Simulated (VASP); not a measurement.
A run of VASP 6.6.1:

The input INCAR:

```
ALGO = Normal ; EDIFF = 1E-6
ENCUT = 520 ; GGA = PE
ISIF = 2 ; ISMEAR = -1
LASPH = True ; LCHARG = False
LREAL = False ; LWAVE = False
NBANDS = 18 ; NELM = 60
PREC = Accurate ; SIGMA = 0.15
```

Contents of KPOINTS:

```
k-points
0
Gamma
  6 6 6
```

File POSCAR:

```
Al3Pd
1.0
    3.9469100000      0.0000000000      0.0000000000
    0.0000000000      3.9469100000      0.0000000000
    0.0000000000      0.0000000000      3.9469100000
Al Pd
3 1
Direct
    0.0000000000      0.5000000000      0.5000000000
    0.5000000000      0.0000000000      0.5000000000
    0.5000000000      0.4873318621      0.0000000000
    0.0000000000      0.0000000000      0.0000000000
```

Potentials or basis: VASP PAW PBE potentials, release 64 (Al, Pd).

The run is started by

```sh
$ cat potpaw_PBE.64/Al/POTCAR potpaw_PBE.64/Pd/POTCAR > POTCAR
$ mpirun -np 1 vasp_std > vasp.out
```

Hardware: 1 thread of Intel(R) Xeon(R) 6975P-C (Granite Rapids), with other jobs on the host.

Problem. Estimate the wall time of this run.

Solution. Run time: 25 s on 1 thread of Intel(R) Xeon(R) 6975P-C (Granite Rapids), with other jobs on the host, peak memory 0.21 GiB. Counts: scf iterations 13, k points 64.
